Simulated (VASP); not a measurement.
# TiTe2 in VASP: notebook

TiTe2 is run at these levels: PBE; tasks: single point.

Program: VASP 6.6.1. These are calculated values, not measurements. Logs are shortened: lines on timing, memory, paths and dates and some standing lists are left out, and cuts for length are marked.

**1. The cell of the first run**

The cell holds a slab with vacuum, 3 atoms: a = 3.754 Å, b = 3.754 Å, c = 26.968 Å, α = 90.00°, β = 90.00°, γ = 120.00°.

**2. Single point, PBE**

INCAR reads:

```
SYSTEM = TiTe2
ALGO     = Normal         ! electronic algorithm
DIPOL    = 0.5 0.5 0.500
EDIFF    = 1E-6           ! SCF threshold, eV
ENCUT    = 400            ! plane-wave cutoff, eV
GGA      = PE             ! functional
GGA_COMPAT= .FALSE.      
IDIPOL   = 3            
ISIF     = 2              ! what is computed and relaxed
ISMEAR   = 0              ! smearing method
LASPH    = .TRUE.         ! aspherical terms in the spheres
LCHARG   = .FALSE.        ! write CHGCAR
LDIPOL   = .TRUE.       
LREAL    = .FALSE.        ! projectors in reciprocal space
LWAVE    = .FALSE.        ! write WAVECAR
NBANDS   = 19             ! bands
NELM     = 120            ! most SCF steps
NELMDL   = -8           
PREC     = Accurate       ! precision mode
SIGMA    = 0.05           ! smearing width, eV
```

KPOINTS reads:

```
k-points
0
G
  12 12 1
  0 0 0
```

POSCAR reads:

```
TiTe2
1.0
    3.7544240630      0.0000000000      0.0000000000
   -1.8772120310      3.2514266150      0.0000000000
    0.0000000000      0.0000000000     26.9678955750
Te Ti
2 1
Direct
    0.3333333333      0.6666666667      0.4354056423
    0.6666666667      0.3333333333      0.5645943577
    0.0000000000      0.0000000000      0.5000000000
```

Potentials or basis: VASP PAW PBE potentials, release 64 (Te, Ti_sv).

Command:

```sh
$ cat potpaw_PBE.64/Te/POTCAR potpaw_PBE.64/Ti_sv/POTCAR > POTCAR
$ mpirun -np 1 vasp_std > vasp.out
```

OUTCAR:

```text
SYSTEM = TiTe2
   EDIFF = 1E-6
   ENCUT = 400
   GGA = PE
   ISIF = 2
   ISMEAR = 0
   LASPH = .TRUE.
   LREAL = .FALSE.
   NELM = 120
   NELMDL = -8
   PREC = Accurate

 ion  position               nearest neighbor table
   1  0.333  0.667  0.435-   3 2.78   3 2.78   3 2.78
   2  0.667  0.333  0.565-   3 2.78   3 2.78   3 2.78
   3  0.000  0.000  0.500-   1 2.78   2 2.78   1 2.78   2 2.78   2 2.78   1 2.78

  LATTYP: Found a hexagonal cell.
 ALAT       =     3.7544240630
 C/A-ratio  =     7.1829647164

  Lattice vectors:

 A1 = (   3.7544240630,   0.0000000000,   0.0000000000)
 A2 = (  -1.8772120310,   3.2514266150,   0.0000000000)
 A3 = (   0.0000000000,   0.0000000000,  26.9678955750)

Analysis of symmetry for initial positions (statically):
=====================================================================
 Subroutine PRICEL returns:
 Original cell was already a primitive cell.

 Routine SETGRP: Setting up the symmetry group for a
 hexagonal supercell.

 Subroutine GETGRP returns: Found 12 space group operations
 (whereof 12 operations were pure point group operations)
 out of a pool of 24 trial point group operations.

The static configuration has the point symmetry D_3d.

Analysis of symmetry for dynamics (positions and initial velocities):
=====================================================================
 Subroutine PRICEL returns:
 Original cell was already a primitive cell.

 Routine SETGRP: Setting up the symmetry group for a
 hexagonal supercell.

 Subroutine GETGRP returns: Found 12 space group operations
 (whereof 12 operations were pure point group operations)
 out of a pool of 24 trial point group operations.

The dynamic configuration has the point symmetry D_3d.

 Subroutine INISYM returns: Found 12 space group operations
 (whereof 12 operations are pure point group operations),
 and found     1 'primitive' translations

----------------------------------------------------------------------------------------

                                     Primitive cell

  volume of cell :     329.2034

  direct lattice vectors                    reciprocal lattice vectors
     3.754424063  0.000000000  0.000000000     0.266352437  0.153778651  0.000000000
    -1.877212031  3.251426615  0.000000000     0.000000000  0.307557303  0.000000000
     0.000000000  0.000000000 26.967895575     0.000000000  0.000000000  0.037081128

  length of vectors
     3.754424063  3.754424063 26.967895575     0.307557303  0.307557303  0.037081128

  position of ions in fractional coordinates (direct lattice)
     0.333333333  0.666666667  0.435405642
     0.666666667  0.333333333  0.564594358
     0.000000000  0.000000000  0.500000000

  ion indices of the primitive-cell ions
   primitive index   ion index
                 1           1
                 2           2
                 3           3

----------------------------------------------------------------------------------------

 KPOINTS: k-points

Automatic generation of k-mesh.
 Grid dimensions read from file:
 generate k-points for:   12   12    1

 Generating k-lattice:

  Cartesian coordinates                     Fractional coordinates (reciprocal lattice)
     0.022196036  0.012814888  0.000000000     0.083333333  0.000000000  0.000000000
     0.000000000  0.025629775  0.000000000     0.000000000  0.083333333  0.000000000
     0.000000000  0.000000000  0.037081128     0.000000000  0.000000000  1.000000000

  Length of vectors
     0.025629775  0.025629775  0.037081128

  Shift w.r.t. Gamma in fractional coordinates (k-lattice)
     0.000000000  0.000000000  0.000000000

 Subroutine IBZKPT returns following result:
 ===========================================

 Found     19 irreducible k-points:

 Following reciprocal coordinates:
            Coordinates               Weight
  0.000000  0.000000  0.000000      1.000000
  0.083333  0.000000  0.000000      6.000000
  0.166667 -0.000000  0.000000      6.000000
  0.250000  0.000000  0.000000      6.000000
  0.333333  0.000000  0.000000      6.000000
  0.416667 -0.000000  0.000000      6.000000
[... 11 lines left out ...]
  0.333333  0.250000  0.000000     12.000000
  0.333333  0.333333  0.000000      2.000000
   k-points           NKPTS =     19   k-points in BZ     NKDIM =     19   number of bands    NBANDS=     19
   number of dos      NEDOS =    301   number of ions     NIONS =      3
   total plane-waves  NPLWV = 103680
   dimension x,y,z NGX =    24 NGY =   24 NGZ =  180
   dimension x,y,z NGXF=    48 NGYF=   48 NGZF=  360
   ions per type =               2   1
   NGX,Y,Z   is equivalent  to a cutoff of  10.63, 10.63, 11.10 a.u.
   NGXF,Y,Z  is equivalent  to a cutoff of  21.25, 21.25, 22.19 a.u.
 SYSTEM =  TiTe2
   PREC   = accura    normal or accurate (medium, high low for compatibility)
   ISTART =      0    job   : 0-new  1-cont  2-samecut
   ICHARG =      2    charge: 1-file 2-atom 10-const
   ISPIN  =      1    spin polarized calculation?
   LNONCOLLINEAR =      F non collinear calculations
   LSORBIT =      F    spin-orbit coupling
   LASPH  =      T    aspherical Exc in radial PAW
   ENCUT  =  400.0 eV  29.40 Ry    5.42 a.u.   6.12  6.12 43.98*2*pi/ulx,y,z
   NELM   =    120;   NELMIN=  2; NELMDL= -8     # of ELM steps
   EDIFF  = 0.1E-05   stopping-criterion for ELM
   LREAL  =      F    real-space projection
   EDIFFG = 0.1E-04   stopping-criterion for IOM
   NSW    =      0    number of steps for IOM
   IBRION =     -1    ionic relax: 0-MD 1-quasi-New 2-CG
   NFREE  =      0    steps in history (QN), initial steepest desc. (CG)
   ISIF   =      2    stress and relaxation
   ISYM   =      2    0-nonsym 1-usesym 2-fastsym
   POTIM  = 0.5000    time-step for ionic-motion
   TEBEG  =    0.0;   TEEND  =   0.0 temperature during run
   PSTRESS=    0.0 pullay stress
   NELECT =      24.0000    total number of electrons
   NUPDOWN=      -1.0000    fix difference up-down
   EMIN   =  10.00;   EMAX   =-10.00  energy-range for DOS
   EFERMI =   0.00;   METHOD = LEGACY
   ISMEAR =     0;   SIGMA  =   0.05  broadening in eV -4-tet -1-fermi 0-gaus
   EFERMI_NEDOS =   21; number of points for ismear=-14 and -15
   IALGO  =     38    algorithm
   IMIX   =      4    mixing-type and parameters
     AMIX     =   0.40;   BMIX     =  1.00
     AMIX_MAG =   1.60;   BMIX_MAG =  1.00
  volume/ion in A,a.u.               =     109.73       740.52
  Fermi-wavevector in a.u.,A,eV,Ry     =   0.683897  1.292377  6.363644  0.467715
  Thomas-Fermi vector in A             =   1.763393
   LORBIT       =      0    0 simple, 1 ext, 2 COOP (PROOUT), +10 PAW based schemes
   GGA     = PE    functional components
   LHFCALC =     F    Hartree Fock is set to
   AEXX    =    0.0000 exact exchange contribution
   IVDW    =     0    specifies the selected vdW correction
   LEPSILON=     F    determine dielectric tensor
   LRPA    =     F    only Hartree local field effects (RPA)
 non-spin polarized calculation
 Gauss-broadening in eV      SIGMA  =   0.05
  energy-cutoff  :      400.00
  volume of cell :      329.20
 maximum number of plane-waves:      6020
   NGX = 13   NGY = 13   NGZ = 87

 dipolmoment           0.000000      0.000000      0.000000 electrons x Angstroem

 number of electron      23.9999999 magnetization

 dipolmoment           0.000000      0.000000     -0.000000 electrons x Angstroem

 Free energy of the ion-electron system (eV)
  ---------------------------------------------------
  ext. energy  EPLUGINS =         0.00000000
  ---------------------------------------------------
  free energy    TOTEN  =       -16.18514402 eV

  energy without entropy =      -16.18298399  energy(sigma->0) =      -16.18406400

 E-fermi :  -2.0448     XC(G=0):  -2.8549

 val. band max:       -2.0595400952   @ k =   0.0833   0.0000   0.0000
 cond. band min:      -2.0159452222   @ k =   0.3333   0.0000   0.0000
 fundamental gap:      0.0435948730
 Fermi energy:        -2.0447624754

 k-point     1 :       0.0000    0.0000    0.0000
  band No.  band energies     occupation
      1     -59.5221      2.00000
      2     -35.7768      2.00000
      3     -35.7768      2.00000
      4     -35.7422      2.00000
      5     -14.0130      2.00000
      6     -13.1942      2.00000
[... 11 lines left out ...]
     18       2.1314      0.00000
     19       2.4794      0.00000

 k-point     2 :       0.0833    0.0000    0.0000
  band No.  band energies     occupation
      1     -59.5218      2.00000
      2     -35.7797      2.00000
      3     -35.7775      2.00000
      4     -35.7416      2.00000
      5     -13.9367      2.00000
      6     -13.1439      2.00000
[... 11 lines left out ...]
     18       2.2741      0.00000
     19       2.5788      0.00000

 k-point     3 :       0.1667   -0.0000    0.0000
  band No.  band energies     occupation
      1     -59.5213      2.00000
      2     -35.7876      2.00000
      3     -35.7793      2.00000
      4     -35.7398      2.00000
      5     -13.7155      2.00000
      6     -13.0005      2.00000
[... 11 lines left out ...]
     18       2.5945      0.00000
     19       2.8622      0.00000

 k-point     4 :       0.2500    0.0000    0.0000
  band No.  band energies     occupation
      1     -59.5205      2.00000
      2     -35.7983      2.00000
      3     -35.7818      2.00000
      4     -35.7373      2.00000
      5     -13.3752      2.00000
      6     -12.7886      2.00000
[... 297 lines left out ...]
     18       3.4697      0.00000
     19       3.5077      0.00000

 k-point    18 :       0.3333    0.2500    0.0000
  band No.  band energies     occupation
      1     -59.5188      2.00000
      2     -35.8118      2.00000
      3     -35.7994      2.00000
      4     -35.7315      2.00000
      5     -12.2760      2.00000
      6     -12.2190      2.00000
[... 11 lines left out ...]
     18       3.1452      0.00000
     19       3.7923      0.00000

 k-point    19 :       0.3333    0.3333    0.0000
  band No.  band energies     occupation
      1     -59.5187      2.00000
      2     -35.8065      2.00000
      3     -35.8065      2.00000
      4     -35.7312      2.00000
      5     -12.1915      2.00000
      6     -12.1915      2.00000
[... 11 lines left out ...]
     18       3.0552      0.00000
     19       4.1717      0.00000

------------------------ aborting loop because EDIFF is reached ----------------------------------------

 vacuum level on the upper side and lower side of the slab       (xc-potential included)        -0.007        -0.007

  FORCE on cell =-STRESS in cart. coord.  units (eV):
  Direction    XX          YY          ZZ          XY          YZ          ZX
  --------------------------------------------------------------------------------------
  -------------------------------------------------------------------------------------
  Total       -0.0627847     -0.0627847     -0.0349553     -0.0000000      0.0000000      0.0000000
  in kB       -0.3055625     -0.3055625     -0.1701213     -0.0000000      0.0000000      0.0000000
  external PRESSURE =      -0.2604155 kB  Pullay stress =       0.0000000 kB

 VOLUME and BASIS-vectors are now :
 -----------------------------------------------------------------------------
  energy-cutoff  :      400.00
  volume of cell :      329.20
      direct lattice vectors                 reciprocal lattice vectors
     3.754424063  0.000000000  0.000000000     0.266352437  0.153778651  0.000000000
    -1.877212031  3.251426615  0.000000000     0.000000000  0.307557303  0.000000000
     0.000000000  0.000000000 26.967895575     0.000000000  0.000000000  0.037081128

 POSITION                                       TOTAL-FORCE (eV/Angst)
 -----------------------------------------------------------------------------------
      0.00000      2.16762     11.74197        -0.000000      0.000000     -0.011697
      1.87721      1.08381     15.22592         0.000000     -0.000000      0.011697
      0.00000      0.00000     13.48395        -0.000000      0.000000     -0.000000
 -----------------------------------------------------------------------------------
    total drift:                               -0.000000      0.000000     -0.000000

  FREE ENERGIE OF THE ION-ELECTRON SYSTEM (eV)
  ---------------------------------------------------
  free  energy   TOTEN  =       -16.1851440151 eV

  energy  without entropy=      -16.1829839940  energy(sigma->0) =      -16.18406400

 vacuum level on the upper side and lower side of the slab         2.824         2.824
```

It took 2.3 min on 1 thread of Intel Xeon 8481C, shared host; peak memory 0.33 GiB.

What came out:

- Free energy: -16.1851 eV
- Largest force: 0.012 eV/Å
- Band gap on the k mesh: zero (bands 12 and 13 overlap by 0.55 eV)

Forces on the atoms (eV/Å):
```
Te   0.000  0.000 -0.012
Te   0.000  0.000  0.012
Ti   0.000  0.000  0.000
```

Levels at points of the mesh, in eV from the Fermi level:
| k point | band 9 | band 10 | band 11 | band 12 | band 13 | band 14 | band 15 | band 16 |
| --- | --- | --- | --- | --- | --- | --- | --- | --- |
| (0.00, 0.00, 0.00) | -1.44 | -1.40 | 0.45 | 0.45 | 0.53 | 1.17 | 1.17 | 3.39 |
| (0.50, 0.00, 0.00) | -2.26 | -1.73 | -1.72 | -0.62 | -0.10 | 1.21 | 1.54 | 3.00 |

Caveat: spin-orbit coupling is left out, which moves the levels of the heavy elements.

**3. Single point, PBE**

INCAR reads:

```
PREC = Accurate ; ENCUT = 400
EDIFF = 1E-6 ; ISMEAR = 0
SIGMA = 0.05 ; LREAL = F
LASPH = T ; NELM = 120
ALGO = Normal ; ISIF = 2
LWAVE = F ; LCHARG = F
LDIPOL = T ; IDIPOL = 3
DIPOL = 0.5 0.5 0.500 ; GGA = PE
NBANDS = 19 ; GGA_COMPAT = F
NELMDL = -8
```

KPOINTS reads:

```
regular mesh
0
Gamma
  12 12 1
```

POSCAR is that of step 2.

Potentials or basis: VASP PAW PBE potentials, release 64 (Te, Ti_sv).

Command:

```sh
$ cat potpaw_PBE.64/Te/POTCAR potpaw_PBE.64/Ti_sv/POTCAR > POTCAR
$ mpirun -np 1 vasp_std > vasp.out
```

OUTCAR:

```text
PREC = Accurate
   ENCUT = 400
   EDIFF = 1E-6
   ISMEAR = 0
   LREAL = F
   LASPH = T
   NELM = 120
   ISIF = 2
   GGA = PE
   NELMDL = -8

 ion  position               nearest neighbor table
   1  0.333  0.667  0.435-   3 2.78   3 2.78   3 2.78
   2  0.667  0.333  0.565-   3 2.78   3 2.78   3 2.78
   3  0.000  0.000  0.500-   1 2.78   2 2.78   1 2.78   2 2.78   2 2.78   1 2.78

  LATTYP: Found a hexagonal cell.
 ALAT       =     3.7544240630
 C/A-ratio  =     7.1829647164

  Lattice vectors:

 A1 = (   3.7544240630,   0.0000000000,   0.0000000000)
 A2 = (  -1.8772120310,   3.2514266150,   0.0000000000)
 A3 = (   0.0000000000,   0.0000000000,  26.9678955750)

Analysis of symmetry for initial positions (statically):
=====================================================================
 Subroutine PRICEL returns:
 Original cell was already a primitive cell.

 Routine SETGRP: Setting up the symmetry group for a
 hexagonal supercell.

 Subroutine GETGRP returns: Found 12 space group operations
 (whereof 12 operations were pure point group operations)
[... 167 lines left out ...]
 cond. band min:      -2.0159452222   @ k =   0.3333   0.0000   0.0000
 fundamental gap:      0.0435948730
 Fermi energy:        -2.0447624754

 k-point     1 :       0.0000    0.0000    0.0000
  band No.  band energies     occupation
      1     -59.5221      2.00000
      2     -35.7768      2.00000
      3     -35.7768      2.00000
      4     -35.7422      2.00000
      5     -14.0130      2.00000
      6     -13.1942      2.00000
[... 395 lines left out ...]
      6     -12.1915      2.00000
[... 11 lines left out ...]
     18       3.0552      0.00000
     19       4.1717      0.00000

------------------------ aborting loop because EDIFF is reached ----------------------------------------

 vacuum level on the upper side and lower side of the slab       (xc-potential included)        -0.007        -0.007

  FORCE on cell =-STRESS in cart. coord.  units (eV):
  Direction    XX          YY          ZZ          XY          YZ          ZX
  --------------------------------------------------------------------------------------
  -------------------------------------------------------------------------------------
  Total       -0.0627847     -0.0627847     -0.0349553     -0.0000000      0.0000000      0.0000000
  in kB       -0.3055625     -0.3055625     -0.1701213     -0.0000000      0.0000000      0.0000000
  external PRESSURE =      -0.2604155 kB  Pullay stress =       0.0000000 kB

 VOLUME and BASIS-vectors are now :
 -----------------------------------------------------------------------------
  energy-cutoff  :      400.00
  volume of cell :      329.20
      direct lattice vectors                 reciprocal lattice vectors
     3.754424063  0.000000000  0.000000000     0.266352437  0.153778651  0.000000000
    -1.877212031  3.251426615  0.000000000     0.000000000  0.307557303  0.000000000
     0.000000000  0.000000000 26.967895575     0.000000000  0.000000000  0.037081128

 POSITION                                       TOTAL-FORCE (eV/Angst)
 -----------------------------------------------------------------------------------
      0.00000      2.16762     11.74197        -0.000000      0.000000     -0.011697
      1.87721      1.08381     15.22592         0.000000     -0.000000      0.011697
      0.00000      0.00000     13.48395        -0.000000      0.000000     -0.000000
 -----------------------------------------------------------------------------------
    total drift:                               -0.000000      0.000000     -0.000000

  FREE ENERGIE OF THE ION-ELECTRON SYSTEM (eV)
  ---------------------------------------------------
  free  energy   TOTEN  =       -16.1851440151 eV

  energy  without entropy=      -16.1829839940  energy(sigma->0) =      -16.18406400

 vacuum level on the upper side and lower side of the slab         2.824         2.824
```

OSZICAR:

```text
N       E                     dE             d eps       ncg     rms          rms(c)
DAV:   1     0.134712971561E+03    0.13471E+03   -0.92670E+03   890   0.769E+02
DAV:   2    -0.574108346259E+00   -0.13529E+03   -0.13308E+03   980   0.206E+02
DAV:   3    -0.174788238979E+02   -0.16905E+02   -0.16789E+02  1302   0.631E+01
DAV:   4    -0.184703209397E+02   -0.99150E+00   -0.98586E+00  1013   0.148E+01
[... 18 lines left out ...]
DAV:  23    -0.161851274686E+02   -0.40014E-04   -0.13498E-06   751   0.516E-03    0.367E-03
DAV:  24    -0.161851315684E+02   -0.40998E-05   -0.21487E-07   698   0.195E-03    0.247E-03
DAV:  25    -0.161851420965E+02   -0.10528E-04   -0.54652E-07   603   0.362E-03    0.519E-04
DAV:  26    -0.161851434946E+02   -0.13980E-05   -0.49427E-08   583   0.104E-03    0.554E-04
DAV:  27    -0.161851440151E+02   -0.52054E-06   -0.92114E-09   478   0.475E-04
   1 F= -.16185144E+02 E0= -.16184064E+02  d E =-.216002E-02
```

Wall time 1.8 min (1 thread of Intel Xeon 8481C, shared host); peak memory 0.33 GiB.

Results:

| Quantity | Value |
| --- | --- |
| Free energy | -16.1851 eV |
| Largest force | 0.012 eV/Å |
| Band gap on the k mesh | zero (bands 12 and 13 overlap by 0.55 eV) |

Forces on the atoms (eV/Å):
```
Te   0.000  0.000 -0.012
Te   0.000  0.000  0.012
Ti   0.000  0.000  0.000
```

Caveat: spin-orbit coupling is left out, which moves the levels of the heavy elements.

The gap in the log of VASP goes by the Fermi energy; the results here count the filled bands.